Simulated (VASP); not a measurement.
# Sn32O31 (a cell with a defect) in VASP: a series of runs

The runs below take Sn32O31 (a cell with a defect) through single point, with PBE.

Program: VASP 6.6.1. These are calculated values, not measurements. Logs are shortened: lines on timing, memory, paths and dates and some standing lists are left out, and cuts for length are marked.

## 1. The cell of the first run

The cell holds a defect, 63 atoms: a = 10.785 Å, b = 10.785 Å, c = 13.184 Å, α = 108.46°, β = 108.46°, γ = 103.05°.

## 2. Single point, PBE, collinear spin, zero start

Contents of INCAR:

```
  PREC = Accurate
  ENCUT = 520
  EDIFF = 1E-6
  ISMEAR = 0
  SIGMA = 0.05
  LREAL = Auto
  LASPH = T
  NELM = 150
  ALGO = Normal
  ISIF = 2
  LWAVE = F
  LCHARG = F
  ISPIN = 2
  MAGMOM = 0 0 0 0 0 0 0 0 0 0 0 0 0 0 0 0 0 0 0 0 0 0 0 0 0 0 0 0 0 0 0 0 0 0 0 0 0 0 0 0 0 0 0 0 0 0 0 0 0 0 0 0 0 0 0 0 0 0 0 0 0 0 0
  LORBIT = 11
  GGA = PE
  NBANDS = 358
  LUSENCCL = F
```

Contents of KPOINTS:

```
Automatic mesh
0
Gamma
  1 1 1
```

Contents of POSCAR:

```
Sn32O31
1.0
   -6.7100100000      0.0000000000     -8.4439400000
   -6.7100100000      0.0000000000      8.4439400000
    6.7100100000     11.3482080000      0.0000000000
Sn O
32 31
Direct
    0.9274789915      0.1889542012      0.1162951148
    0.9313291260      0.6858243799      0.6167586674
    0.4283737319      0.1875615457      0.1142070819
    0.9297132847      0.1836085526      0.6168452303
    0.6826718108      0.4331645651      0.6153384456
    0.4338242558      0.6870424818      0.6178149412
    0.9269629949      0.6859632041      0.1143256131
    0.6784300678      0.9364969448      0.1155040408
    0.4304470244      0.1846034062      0.6148605898
    0.1610566840      0.4375077432      0.5985528804
    0.6760872470      0.4372472206      0.1132833441
    0.4281866273      0.6864848686      0.1144890044
    0.1777333353      0.9373752118      0.1149623863
    0.6780934447      0.9357186292      0.6138304531
    0.1790661662      0.4371782660      0.1153892297
    0.1829933424      0.9327037722      0.6155168871
    0.0650746404      0.0725139821      0.3872754043
    0.0630654797      0.5712888475      0.8843396736
    0.5657164984      0.0704090928      0.3832616861
    0.0619121807      0.0730820803      0.8856562256
    0.8130621577      0.3209500580      0.8839873130
    0.5607804980      0.5717391486      0.8828517337
    0.0703919336      0.5577003257      0.3894366910
    0.8166458460      0.8195665060      0.3859313209
    0.5632366121      0.0709441282      0.8839725564
    0.3111945523      0.3222519857      0.8827409075
    0.8312177460      0.3197400294      0.3896007384
    0.5662478699      0.5701764174      0.3861147019
    0.3130767735      0.8174084484      0.3832561863
    0.8126852525      0.8238706634      0.8857375493
    0.3149621123      0.3232941422      0.3879953912
    0.3132682034      0.8214966890      0.8843954836
    0.0374957793      0.9089894816      0.9463807521
    0.5394920297      0.4074674101      0.4486919843
    0.0383318327      0.4079006640      0.9463328589
    0.7860443918      0.6593361654      0.9458997841
    0.5386388750      0.9081554340      0.9464610523
    0.0418431254      0.9101428001      0.4493782834
    0.7913105491      0.1533649078      0.4466921223
    0.5359055900      0.4075605326      0.9433794718
    0.2881609458      0.6573438134      0.9453194652
    0.7911416869      0.6568197107      0.4480441613
    0.5387390459      0.9048013948      0.4435135398
    0.2896242784      0.1575423338      0.4467992758
    0.7884929577      0.1579992011      0.9462847441
    0.2936947959      0.6554870423      0.4474019796
    0.2865914987      0.1600205765      0.9457594182
    0.8433025750      0.9640608139      0.0557258206
    0.8469784028      0.4602201397      0.5541551596
    0.3406945539      0.9623732216      0.0528171473
    0.8440509556      0.9592871105      0.5547630006
    0.5941228309      0.2086060924      0.5530877732
    0.3419078870      0.4623813571      0.5570896551
    0.8400451631      0.4612012033      0.0519617186
    0.5917058003      0.7112425811      0.0528401318
    0.3448311406      0.9590916034      0.5528478485
    0.0938686043      0.2154685840      0.5557875861
    0.5908437931      0.2119715062      0.0519072606
    0.3416466708      0.4612956302      0.0527495459
    0.0906409114      0.7122282717      0.0527853433
    0.5958702318      0.7109963244      0.5552663589
    0.0917778714      0.2125240816      0.0556718960
    0.0936238707      0.7073264911      0.5536113674
```

Potentials or basis: VASP PAW PBE potentials, release 64 (Sn_d, O).

Command:

```console
$ cat potpaw_PBE.64/Sn_d/POTCAR potpaw_PBE.64/O/POTCAR > POTCAR
$ mpirun -np 1 vasp_gam > vasp.out
```

OUTCAR:

```text
PREC = Accurate
   ENCUT = 520
   EDIFF = 1E-6
   ISMEAR = 0
   LREAL = Auto
   LASPH = T
   NELM = 150
   ISIF = 2
   ISPIN = 2
   LORBIT = 11
   GGA = PE

 ion  position               nearest neighbor table
   1  0.927  0.189  0.116-  45 2.13  48 2.16  62 2.16   8 3.36  15 3.36  25 3.75  21 3.75  30 3.76
                            20 3.76
   2  0.931  0.686  0.617-  42 2.13  63 2.16  49 2.16  16 3.35   5 3.35  24 3.75  28 3.76
   3  0.428  0.188  0.114-  47 2.14  58 2.16  50 2.16  11 3.34  13 3.37  25 3.76  20 3.76
   4  0.930  0.184  0.617-  39 2.14  51 2.15  57 2.17  14 3.33  10 3.39  27 3.71  17 3.74  24 3.75
[... 67 lines left out ...]
  62  0.092  0.213  0.056-  20 2.14   1 2.16  15 2.16
  63  0.094  0.707  0.554-  23 2.15   2 2.16  16 2.17

  LATTYP: Found a face centered orthorhombic cell.
 ALAT       =    13.4200200000
 B/A-ratio  =     1.2584094510
 C/A-ratio  =     1.6912356315

  Lattice vectors:

 A1 = (   0.0000000000,  11.3482080000,   8.4439400000)
 A2 = (  -6.7100100000,  11.3482080000,   0.0000000000)
 A3 = (  -6.7100100000,   0.0000000000,   8.4439400000)

Analysis of symmetry for initial positions (statically):
=====================================================================
 Subroutine PRICEL returns:
 Original cell was already a primitive cell.

 Routine SETGRP: Setting up the symmetry group for a
 face centered orthorhombic supercell.

 Subroutine GETGRP returns: Found  1 space group operations
 (whereof  1 operations were pure point group operations)
 out of a pool of  8 trial point group operations.

The static configuration has the point symmetry C_1 .

Analysis of symmetry for dynamics (positions and initial velocities):
=====================================================================
 Subroutine PRICEL returns:
 Original cell was already a primitive cell.

 Routine SETGRP: Setting up the symmetry group for a
 face centered orthorhombic supercell.

 Subroutine GETGRP returns: Found  1 space group operations
 (whereof  1 operations were pure point group operations)
 out of a pool of  8 trial point group operations.

The dynamic configuration has the point symmetry C_1 .

Analysis of structural, dynamic, and magnetic symmetry:
=====================================================================
 Subroutine PRICEL returns:
 Original cell was already a primitive cell.

 Routine SETGRP: Setting up the symmetry group for a
 face centered orthorhombic supercell.

 Subroutine GETGRP returns: Found  1 space group operations
 (whereof  1 operations were pure point group operations)
 out of a pool of  8 trial point group operations.

The overall configuration has the point symmetry C_1 .

 Subroutine INISYM returns: Found  1 space group operations
 (whereof  1 operations are pure point group operations),
 and found     1 'primitive' translations

----------------------------------------------------------------------------------------

                                     Primitive cell

  volume of cell :    1285.9545

  direct lattice vectors                    reciprocal lattice vectors
    -6.710010000  0.000000000 -8.443940000    -0.074515537  0.044059820 -0.059214064
    -6.710010000  0.000000000  8.443940000    -0.074515537  0.044059820  0.059214064
     6.710010000 11.348208000  0.000000000     0.000000000  0.088119640  0.000000000

  length of vectors
    10.785376995 10.785376995 13.183552594     0.104881544  0.104881544  0.088119640

  position of ions in fractional coordinates (direct lattice)
     0.927478992  0.188954201  0.116295115
     0.931329126  0.685824380  0.616758667
     0.428373732  0.187561546  0.114207082
[... 161 lines left out ...]
   ions per type =              32  31
   NGX,Y,Z   is equivalent  to a cutoff of  12.33, 12.33, 12.36 a.u.
   NGXF,Y,Z  is equivalent  to a cutoff of  24.66, 24.66, 24.72 a.u.
 SYSTEM =  unknown system
   PREC   = accura    normal or accurate (medium, high low for compatibility)
   ISTART =      0    job   : 0-new  1-cont  2-samecut
   ICHARG =      2    charge: 1-file 2-atom 10-const
   ISPIN  =      2    spin polarized calculation?
   LNONCOLLINEAR =      F non collinear calculations
   LSORBIT =      F    spin-orbit coupling
   LASPH  =      T    aspherical Exc in radial PAW
   ENCUT  =  520.0 eV  38.22 Ry    6.18 a.u.  20.05 20.05 24.51*2*pi/ulx,y,z
   NELM   =    150;   NELMIN=  2; NELMDL= -5     # of ELM steps
   EDIFF  = 0.1E-05   stopping-criterion for ELM
   LREAL  =      T    real-space projection
   EDIFFG = 0.1E-04   stopping-criterion for IOM
   NSW    =      0    number of steps for IOM
[... 5 lines left out ...]
   TEBEG  =    0.0;   TEEND  =   0.0 temperature during run
   PSTRESS=    0.0 pullay stress
   NELECT =     634.0000    total number of electrons
   NUPDOWN=      -1.0000    fix difference up-down
   EMIN   =  10.00;   EMAX   =-10.00  energy-range for DOS
   EFERMI =   0.00;   METHOD = LEGACY
   ISMEAR =     0;   SIGMA  =   0.05  broadening in eV -4-tet -1-fermi 0-gaus
   EFERMI_NEDOS =   21; number of points for ismear=-14 and -15
   IALGO  =     38    algorithm
   IMIX   =      4    mixing-type and parameters
     AMIX     =   0.40;   BMIX     =  1.00
     AMIX_MAG =   1.60;   BMIX_MAG =  1.00
  volume/ion in A,a.u.               =      20.41       137.75
  Fermi-wavevector in a.u.,A,eV,Ry     =   1.293290  2.443964 22.757105  1.672600
  Thomas-Fermi vector in A             =   2.424945
   LORBIT       =     11    0 simple, 1 ext, 2 COOP (PROOUT), +10 PAW based schemes
   GGA     = PE    functional components
   LHFCALC =     F    Hartree Fock is set to
   AEXX    =    0.0000 exact exchange contribution
   IVDW    =     0    specifies the selected vdW correction
   LEPSILON=     F    determine dielectric tensor
   LRPA    =     F    only Hartree local field effects (RPA)
 spin polarized calculation
 Gauss-broadening in eV      SIGMA  =   0.05
  energy-cutoff  :      520.00
  volume of cell :     1285.95
 maximum number of plane-waves:     17315
   NGX = 41   NGY = 41   NGZ = 49

 number of electron     634.0000023 magnetization       0.0000000

 number of electron     634.0000023 magnetization      -0.0000000

 Free energy of the ion-electron system (eV)
  ---------------------------------------------------
  ext. energy  EPLUGINS =         0.00000000
  ---------------------------------------------------
  free energy    TOTEN  =      -350.83934693 eV

  energy without entropy =     -350.83934693  energy(sigma->0) =     -350.83934693

 E-fermi :   5.4513     XC(G=0):  -9.4990

 val. band max:        5.1644490497   @ k =   0.0000   0.0000   0.0000
 cond. band min:       6.3403525344   @ k =   0.0000   0.0000   0.0000
 fundamental gap:      1.1759034847
 Fermi energy:         5.4512594259

 spin component 1

 k-point     1 :       0.0000    0.0000    0.0000
  band No.  band energies     occupation
      1     -16.4156      1.00000
      2     -16.4057      1.00000
      3     -16.3992      1.00000
      4     -16.3942      1.00000
      5     -16.3877      1.00000
      6     -16.3873      1.00000
[... 321 lines left out ...]
    328       7.4063      0.00000
    329       7.4399      0.00000
 Fermi energy:         5.4512594259

 spin component 2

 k-point     1 :       0.0000    0.0000    0.0000
  band No.  band energies     occupation
      1     -16.4156      1.00000
      2     -16.4057      1.00000
      3     -16.3992      1.00000
      4     -16.3942      1.00000
      5     -16.3877      1.00000
      6     -16.3873      1.00000
[... 321 lines left out ...]
    328       7.4063      0.00000
    329       7.4399      0.00000
 [bands above 329 left out]

------------------------ aborting loop because EDIFF is reached ----------------------------------------

  FORCE on cell =-STRESS in cart. coord.  units (eV):
  Direction    XX          YY          ZZ          XY          YZ          ZX
  --------------------------------------------------------------------------------------
  -------------------------------------------------------------------------------------
  Total        3.4806390     10.4250892      5.1309513     -0.0763759      0.0735927      0.0013062
  in kB        4.3365462     12.9886727      6.3926789     -0.0951571      0.0916896      0.0016274
  external PRESSURE =       7.9059659 kB  Pullay stress =       0.0000000 kB

 VOLUME and BASIS-vectors are now :
 -----------------------------------------------------------------------------
  energy-cutoff  :      520.00
  volume of cell :     1285.95
      direct lattice vectors                 reciprocal lattice vectors
    -6.710010000  0.000000000 -8.443940000    -0.074515537  0.044059820 -0.059214064
    -6.710010000  0.000000000  8.443940000    -0.074515537  0.044059820  0.059214064
     6.710010000 11.348208000  0.000000000     0.000000000  0.088119640  0.000000000

 POSITION                                       TOTAL-FORCE (eV/Angst)
 -----------------------------------------------------------------------------------
     -6.71094      1.31974     -6.23606        -0.000933      0.098683      0.023950
     -6.71266      6.99911     -2.07303         0.004881      0.057021      0.000674
     -3.36660      1.29605     -2.03340         0.010677      0.076677      0.030683
     -3.33136      7.00009     -6.30006        -0.049062      0.115006      0.004540
     -3.35835      6.98299     -2.10682        -0.009174      0.077556      0.001097
     -3.37548      7.01109      2.13816         0.000577      0.097176      0.032952
[... 55 lines left out ...]
     -1.66831      0.63178      1.01957        -0.005812      0.002659     -0.025906
     -1.65965      6.28250      5.18207        -0.005646     -0.053695     -0.018487
 -----------------------------------------------------------------------------------
    total drift:                                0.026573      0.010326      0.012551

  FREE ENERGIE OF THE ION-ELECTRON SYSTEM (eV)
  ---------------------------------------------------
  free  energy   TOTEN  =      -350.8393469292 eV

  energy  without entropy=     -350.8393469292  energy(sigma->0) =     -350.83934693

 total charge

# of ion       s       p       d       tot
------------------------------------------
    1        1.268   0.813  10.066  12.148
    2        1.275   0.809  10.065  12.149
    3        1.277   0.806  10.063  12.146
    4        1.276   0.807  10.065  12.148
    5        1.277   0.804  10.065  12.146
    6        1.276   0.807  10.065  12.148
[... 55 lines left out ...]
   62        1.574   3.415   0.000   4.989
   63        1.575   3.409   0.000   4.984
--------------------------------------------------
tot         89.683 131.662 321.944 543.289

 magnetization (x)

# of ion       s       p       d       tot
------------------------------------------
    1       -0.000  -0.000   0.000  -0.000
    2        0.000  -0.000  -0.000   0.000
    3        0.000   0.000   0.000   0.000
    4       -0.000  -0.000   0.000  -0.000
    5       -0.000  -0.000   0.000  -0.000
    6       -0.000  -0.000   0.000  -0.000
[... 55 lines left out ...]
   62       -0.000   0.000   0.000   0.000
   63        0.000   0.000   0.000   0.000
--------------------------------------------------
tot         -0.000  -0.000   0.000  -0.000
```

Run time: 4.5 min. Hardware: 1 × NVIDIA H100 80GB with 1 thread of AMD EPYC 7R13 (Zen 3), shared host; peak memory 2.2 GiB.

What came out:

```yaml
Free_energy: -350.8393 eV
Pressure: 0.8 GPa
Largest_force: 0.125 eV/Å
Band_gap_on_the_k_mesh: 1.18 eV
Net_moment: 0.00 μB per cell
Valence_electrons_inside_the_program's_atomic_spheres: Sn 12.15, 12.14, 12.13 (each value once); O 4.99, 4.98 (each value once)
```

Forces in eV/Å, atoms in the order of the input:
```
Sn  -0.001  0.099  0.024
Sn   0.005  0.057  0.001
Sn   0.011  0.077  0.031
Sn  -0.049  0.115  0.005
Sn  -0.009  0.078  0.001
Sn   0.001  0.097  0.033
Sn  -0.005  0.069  0.024
Sn   0.002  0.076  0.034
Sn   0.000  0.088  0.003
Sn  -0.014  0.073  0.080
Sn  -0.002  0.071  0.025
Sn   0.003  0.063  0.029
Sn   0.001  0.084  0.018
Sn  -0.006  0.078  0.043
Sn  -0.004  0.078  0.039
Sn   0.028  0.078  0.024
Sn   0.014 -0.092  0.052
Sn  -0.005 -0.092  0.022
Sn   0.007 -0.066  0.015
Sn  -0.008 -0.073  0.041
Sn   0.000 -0.083  0.020
Sn   0.003 -0.085  0.036
Sn   0.039 -0.066  0.003
Sn  -0.001 -0.075  0.019
Sn   0.000 -0.083  0.019
Sn   0.006 -0.084  0.040
Sn  -0.038 -0.082 -0.009
Sn   0.005 -0.085  0.007
Sn   0.026 -0.057 -0.011
Sn  -0.003 -0.071  0.027
Sn  -0.015 -0.107  0.030
Sn   0.009 -0.091  0.026
O    0.000  0.000 -0.021
O    0.004  0.007 -0.031
O    0.003  0.014 -0.028
O   -0.009  0.015 -0.029
O   -0.006  0.012 -0.029
O   -0.001 -0.002 -0.042
O   -0.023 -0.005  0.021
O   -0.004  0.013 -0.037
O   -0.004  0.006 -0.025
O   -0.003 -0.008 -0.008
O   -0.002 -0.028 -0.023
O   -0.003  0.000 -0.037
O    0.001 -0.007 -0.022
O    0.004  0.012  0.008
O    0.004  0.014 -0.030
O    0.008  0.001 -0.029
O    0.006 -0.044 -0.009
O   -0.009 -0.001 -0.019
O    0.019  0.001 -0.033
O    0.006 -0.010 -0.024
O   -0.002  0.011 -0.046
O   -0.001  0.003 -0.018
O    0.003  0.012 -0.024
O   -0.006  0.000 -0.022
O    0.030  0.019 -0.052
O    0.000  0.002 -0.020
O   -0.005  0.012 -0.025
O    0.004  0.005 -0.016
O   -0.004  0.008 -0.038
O   -0.006  0.003 -0.026
O   -0.006 -0.054 -0.018
```

Stress tensor (GPa, compression positive):
```
 0.43 -0.01  0.00
-0.01  1.30  0.01
 0.00  0.01  0.64
```

Caveat: the k points lie up to 0.66 Å⁻¹ apart; spin-orbit coupling is left out, which moves the levels of the heavy elements.

(Continued in part 2 of 3.)
